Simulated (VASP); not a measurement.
# ZnS (Cm) in VASP: single point with r2SCAN

Aim: the single point of ZnS with r2SCAN.

Everything below comes from runs of VASP 6.6.1. Logs are shortened: lines on timing, memory, paths and dates and some standing lists are left out, and cuts for length are marked.

## Step 1: The cell of the first run

The structure is monoclinic, space group Cm (No. 8). Conventional cell: a = 6.601 Å, b = 3.811 Å, c = 6.234 Å, α = 90.00°, β = 90.00°, γ = 90.00°. Zn (site symmetry m) has 4 S at 2.25 to 2.38 Å within 3.0 Å. Zn (site symmetry m) has 4 S at 2.29 to 2.39 Å within 3.0 Å. S (site symmetry m) has 4 Zn at 2.29 to 2.39 Å within 3.0 Å. S (site symmetry m) has 4 Zn at 2.25 to 2.38 Å within 3.0 Å.

## Step 2: Single point, r2SCAN

POSCAR

```
ZnS
1.0
    3.8109987816      0.0000000000      0.0000000000
   -1.9054993908      3.3004217586      0.0000000000
    0.0000000000      0.0000000000      6.2340000000
Zn S
2 2
Direct
    0.3333333333      0.6666666667      0.0000000000
    0.6666666667      0.3333333333      0.5000000000
    0.3549397263      0.6774698632      0.3812728972
    0.6882730597      0.3441365298      0.8812728972
```

INCAR.step1

```
SYSTEM = ZnS
ALGO = Normal
EDIFF = 1E-4
ENCUT = 520
GGA = PE
ISMEAR = 0
LASPH = .True.
LCHARG = .False.
LREAL = .False.
LWAVE = .True.
NBANDS = 26
NELM = 80
PREC = Accurate
SIGMA = 0.05
```

INCAR.step2

```
SYSTEM = ZnS
ALGO = Normal
EDIFF = 1E-7
ENCUT = 520
ISIF = 2
ISMEAR = 0
ISTART = 1
LASPH = .True.
LCHARG = .False.
LMIXTAU = .True.
LREAL = .False.
LWAVE = .False.
METAGGA = R2SCAN
NBANDS = 26
NELM = 80
PREC = Accurate
SIGMA = 0.05
```

KPOINTS

```
k-points
0
Gamma
  6 6 4
  0 0 0
```

Potentials or basis: VASP PAW PBE potentials, release 64 (Zn, S).

The run is started by

```
$ cat potpaw_PBE.64/Zn/POTCAR potpaw_PBE.64/S/POTCAR > POTCAR
$ cp INCAR.step1 INCAR
$ mpirun -np 1 vasp_std > vasp.out
$ cp INCAR.step2 INCAR
$ mpirun -np 1 vasp_std > vasp.out
```

OUTCAR:

```text
SYSTEM = ZnS
   EDIFF = 1E-7
   ENCUT = 520
   ISIF = 2
   ISMEAR = 0
   ISTART = 1
   LASPH = .True.
   LREAL = .False.
   METAGGA = R2SCAN
   NELM = 80
   PREC = Accurate

 ion  position               nearest neighbor table
   1  0.333  0.667  0.000-   4 2.25   4 2.36   4 2.36   3 2.38
   2  0.667  0.333  0.500-   3 2.29   3 2.29   4 2.38   3 2.39
   3  0.355  0.677  0.381-   2 2.29   2 2.29   1 2.38   2 2.39
   4  0.688  0.344  0.881-   1 2.25   1 2.36   1 2.36   2 2.38

  LATTYP: Found a hexagonal cell.
 ALAT       =     3.8109987816
 C/A-ratio  =     1.6357916539

  Lattice vectors:

 A1 = (   3.8109987816,   0.0000000000,   0.0000000000)
 A2 = (  -1.9054993908,   3.3004217586,   0.0000000000)
 A3 = (   0.0000000000,   0.0000000000,   6.2340000000)

Analysis of symmetry for initial positions (statically):
=====================================================================
 Subroutine PRICEL returns:
 Original cell was already a primitive cell.

 Routine SETGRP: Setting up the symmetry group for a
 hexagonal supercell.

 Subroutine GETGRP returns: Found  2 space group operations
 (whereof  2 operations were pure point group operations)
 out of a pool of 24 trial point group operations.

The static configuration has the point symmetry C_1h.

Analysis of symmetry for dynamics (positions and initial velocities):
=====================================================================
 Subroutine PRICEL returns:
 Original cell was already a primitive cell.

 Routine SETGRP: Setting up the symmetry group for a
 hexagonal supercell.

 Subroutine GETGRP returns: Found  2 space group operations
 (whereof  2 operations were pure point group operations)
 out of a pool of 24 trial point group operations.

The dynamic configuration has the point symmetry C_1h.

 Subroutine INISYM returns: Found  2 space group operations
 (whereof  2 operations are pure point group operations),
 and found     1 'primitive' translations

----------------------------------------------------------------------------------------

                                     Primitive cell

  volume of cell :      78.4106

  direct lattice vectors                    reciprocal lattice vectors
     3.810998782  0.000000000  0.000000000     0.262398405  0.151495789  0.000000000
    -1.905499391  3.300421759  0.000000000     0.000000000  0.302991579  0.000000000
     0.000000000  0.000000000  6.234000000     0.000000000  0.000000000  0.160410651

  length of vectors
     3.810998782  3.810998782  6.234000000     0.302991579  0.302991579  0.160410651

  position of ions in fractional coordinates (direct lattice)
     0.333333333  0.666666667  0.000000000
     0.666666667  0.333333333  0.500000000
     0.354939726  0.677469863  0.381272897
     0.688273060  0.344136530  0.881272897

  ion indices of the primitive-cell ions
   primitive index   ion index
                 1           1
                 2           2
                 3           3
                 4           4

----------------------------------------------------------------------------------------

 KPOINTS: k-points

Automatic generation of k-mesh.
 Grid dimensions read from file:
 generate k-points for:    6    6    4

 Generating k-lattice:

  Cartesian coordinates                     Fractional coordinates (reciprocal lattice)
     0.043733067  0.025249298  0.000000000     0.166666667  0.000000000  0.000000000
     0.000000000  0.050498596  0.000000000     0.000000000  0.166666667  0.000000000
     0.000000000  0.000000000  0.040102663     0.000000000  0.000000000  0.250000000

  Length of vectors
     0.050498596  0.050498596  0.040102663

  Shift w.r.t. Gamma in fractional coordinates (k-lattice)
     0.000000000  0.000000000  0.000000000

 Subroutine IBZKPT returns following result:
 ===========================================

 Found     47 irreducible k-points:

 Following reciprocal coordinates:
            Coordinates               Weight
  0.000000  0.000000  0.000000      1.000000
  0.166667  0.000000  0.000000      2.000000
  0.000000  0.166667  0.000000      4.000000
  0.333333  0.000000  0.000000      2.000000
  0.000000  0.333333  0.000000      4.000000
  0.500000  0.000000  0.000000      1.000000
[... 16 lines left out ...]
  0.500000  0.000000  0.250000      2.000000
  0.000000  0.500000  0.250000      4.000000
 [... further k-points ...]
   k-points           NKPTS =     47   k-points in BZ     NKDIM =     47   number of bands    NBANDS=     26
   number of dos      NEDOS =    301   number of ions     NIONS =      4
   total plane-waves  NPLWV =  37632
   dimension x,y,z NGX =    28 NGY =   28 NGZ =   48
   dimension x,y,z NGXF=    56 NGYF=   56 NGZF=   96
   ions per type =               2   2
   NGX,Y,Z   is equivalent  to a cutoff of  12.21, 12.21, 12.80 a.u.
   NGXF,Y,Z  is equivalent  to a cutoff of  24.43, 24.43, 25.60 a.u.
 SYSTEM =  ZnS
   PREC   = accura    normal or accurate (medium, high low for compatibility)
   ISTART =      1    job   : 0-new  1-cont  2-samecut
   ICHARG =      0    charge: 1-file 2-atom 10-const
   ISPIN  =      1    spin polarized calculation?
   LNONCOLLINEAR =      F non collinear calculations
   LSORBIT =      F    spin-orbit coupling
   LASPH  =      T    aspherical Exc in radial PAW
   ENCUT  =  520.0 eV  38.22 Ry    6.18 a.u.   7.09  7.09 11.59*2*pi/ulx,y,z
   NELM   =     80;   NELMIN=  2; NELMDL=  0     # of ELM steps
   EDIFF  = 0.1E-06   stopping-criterion for ELM
   LREAL  =      F    real-space projection
   EDIFFG = 0.1E-05   stopping-criterion for IOM
   NSW    =      0    number of steps for IOM
   IBRION =     -1    ionic relax: 0-MD 1-quasi-New 2-CG
   NFREE  =      0    steps in history (QN), initial steepest desc. (CG)
   ISIF   =      2    stress and relaxation
   ISYM   =      2    0-nonsym 1-usesym 2-fastsym
   POTIM  = 0.5000    time-step for ionic-motion
   TEBEG  =    0.0;   TEEND  =   0.0 temperature during run
   PSTRESS=    0.0 pullay stress
   NELECT =      36.0000    total number of electrons
   NUPDOWN=      -1.0000    fix difference up-down
   EMIN   =  10.00;   EMAX   =-10.00  energy-range for DOS
   EFERMI =   0.00;   METHOD = LEGACY
   ISMEAR =     0;   SIGMA  =   0.05  broadening in eV -4-tet -1-fermi 0-gaus
   EFERMI_NEDOS =   21; number of points for ismear=-14 and -15
   IALGO  =     38    algorithm
   IMIX   =      4    mixing-type and parameters
     AMIX     =   0.40;   BMIX     =  1.00
     AMIX_MAG =   1.60;   BMIX_MAG =  1.00
  volume/ion in A,a.u.               =      19.60       132.29
  Fermi-wavevector in a.u.,A,eV,Ry     =   1.262944  2.386617 21.701656  1.595027
  Thomas-Fermi vector in A             =   2.396326
   LORBIT       =      0    0 simple, 1 ext, 2 COOP (PROOUT), +10 PAW based schemes
   METAGGA = R2SCAN    functional components
   LHFCALC =     F    Hartree Fock is set to
   AEXX    =    0.0000 exact exchange contribution
   IVDW    =     0    specifies the selected vdW correction
   LEPSILON=     F    determine dielectric tensor
   LRPA    =     F    only Hartree local field effects (RPA)
 non-spin polarized calculation
 Gauss-broadening in eV      SIGMA  =   0.05
  energy-cutoff  :      520.00
  volume of cell :       78.41
 maximum number of plane-waves:      2133
   NGX = 15   NGY = 15   NGZ = 23

 number of electron      35.9999975 magnetization

 Free energy of the ion-electron system (eV)
  ---------------------------------------------------
  ext. energy  EPLUGINS =         0.00000000
  ---------------------------------------------------
  free energy    TOTEN  =       -37.67864849 eV

  energy without entropy =      -37.67864849  energy(sigma->0) =      -37.67864849

 E-fermi :   2.1410     XC(G=0): -10.3069

 val. band max:        1.9133624250   @ k =   0.0000   0.0000   0.0000
 cond. band min:       4.7096192962   @ k =   0.0000   0.0000   0.0000
 fundamental gap:      2.7962568712
 Fermi energy:         2.1409979162

 k-point     1 :       0.0000    0.0000    0.0000
  band No.  band energies     occupation
      1     -11.8435      2.00000
      2     -10.8943      2.00000
      3      -4.6635      2.00000
      4      -4.6489      2.00000
      5      -4.5860      2.00000
      6      -4.5497      2.00000
[... 18 lines left out ...]
     25      10.1077      0.00000
     26      11.7911      0.00000

 k-point     2 :       0.1667    0.0000    0.0000
  band No.  band energies     occupation
      1     -11.6550      2.00000
      2     -10.7906      2.00000
      3      -4.6615      2.00000
      4      -4.6098      2.00000
      5      -4.5681      2.00000
      6      -4.5138      2.00000
[... 18 lines left out ...]
     25      10.6376      0.00000
     26      10.9492      0.00000

 k-point     3 :       0.0000    0.1667    0.0000
  band No.  band energies     occupation
      1     -11.6549      2.00000
      2     -10.7902      2.00000
      3      -4.6615      2.00000
      4      -4.6152      2.00000
      5      -4.5508      2.00000
      6      -4.5256      2.00000
[... 18 lines left out ...]
     25      10.6271      0.00000
     26      10.9652      0.00000

 k-point     4 :       0.3333    0.0000    0.0000
  band No.  band energies     occupation
      1     -11.2036      2.00000
      2     -10.6044      2.00000
      3      -4.6261      2.00000
      4      -4.5423      2.00000
      5      -4.5147      2.00000
      6      -4.3766      2.00000
[... 18 lines left out ...]
     25      11.1528      0.00000
     26      12.2854      0.00000
[... 496 lines left out ...]
      1     -11.1243      2.00000
      2     -10.6891      2.00000
      3      -4.6137      2.00000
      4      -4.5652      2.00000
      5      -4.5259      2.00000
      6      -4.4081      2.00000
[... 18 lines left out ...]
     25      11.2802      0.00000
     26      12.3298      0.00000

 k-point    23 :       0.5000    0.0000    0.2500
  band No.  band energies     occupation
      1     -10.8413      2.00000
      2     -10.6064      2.00000
      3      -4.6131      2.00000
      4      -4.4967      2.00000
      5      -4.4702      2.00000
      6      -4.3221      2.00000
[... 18 lines left out ...]
     25      12.3997      0.00000
     26      13.3368      0.00000

 k-point    24 :       0.0000    0.5000    0.2500
  band No.  band energies     occupation
      1     -10.8404      2.00000
      2     -10.6050      2.00000
      3      -4.6159      2.00000
      4      -4.4888      2.00000
      5      -4.4720      2.00000
      6      -4.3474      2.00000
[... 18 lines left out ...]
     25      12.3996      0.00000
     26      13.3499      0.00000

 [... further k-points ...]

------------------------ aborting loop because EDIFF is reached ----------------------------------------

  FORCE on cell =-STRESS in cart. coord.  units (eV):
  Direction    XX          YY          ZZ          XY          YZ          ZX
  --------------------------------------------------------------------------------------
  -------------------------------------------------------------------------------------
  Total        0.4208570      0.3545720     -0.3155309      0.0574045      0.2623992      0.4545192
  in kB        8.5994377      7.2450258     -6.4472943      1.1729551      5.3616450      9.2872627
  external PRESSURE =       3.1323897 kB  Pullay stress =       0.0000000 kB

 VOLUME and BASIS-vectors are now :
 -----------------------------------------------------------------------------
  energy-cutoff  :      520.00
  volume of cell :       78.41
      direct lattice vectors                 reciprocal lattice vectors
     3.810998782  0.000000000  0.000000000     0.262398405  0.151495789  0.000000000
    -1.905499391  3.300421759  0.000000000     0.000000000  0.302991579  0.000000000
     0.000000000  0.000000000  6.234000000     0.000000000  0.000000000  0.160410651

 POSITION                                       TOTAL-FORCE (eV/Angst)
 -----------------------------------------------------------------------------------
     -0.00000      2.20028      0.00000         0.451744      0.260815      0.250421
      1.90550      1.10014      3.11700         0.361111      0.208488      0.245233
      0.06176      2.23594      2.37686        -0.357643     -0.206485     -0.245563
      1.96726      1.13580      5.49386        -0.455213     -0.262817     -0.250091
 -----------------------------------------------------------------------------------
    total drift:                               -0.004734     -0.002643      0.000802

  FREE ENERGIE OF THE ION-ELECTRON SYSTEM (eV)
  ---------------------------------------------------
  free  energy   TOTEN  =       -37.6786484894 eV

  energy  without entropy=      -37.6786484894  energy(sigma->0) =      -37.67864849
```

It took 3.8 min on 1 thread of Intel Xeon Platinum 8124M at 3.00GHz (Skylake/Cascade Lake), shared host; peak memory 0.25 GiB.

Results:

| Property | Result |
| --- | --- |
| Free energy | -37.6786 eV |
| Pressure | 0.3 GPa |
| Largest force | 0.582 eV/Å |
| Band gap on the k mesh | 2.80 eV |

Forces on the atoms (eV/Å):
```
Zn   0.452  0.261  0.250
Zn   0.361  0.208  0.245
S   -0.358 -0.206 -0.246
S   -0.455 -0.263 -0.250
```

Caveat: the cell differs from its parent crystal (all S atoms moved -0.075 Å, as atom 3 towards its neighbour atom 2 (Zn) at 2.314 Å); the PAW data sets were made with another functional, which shifts forces and pressure a little.
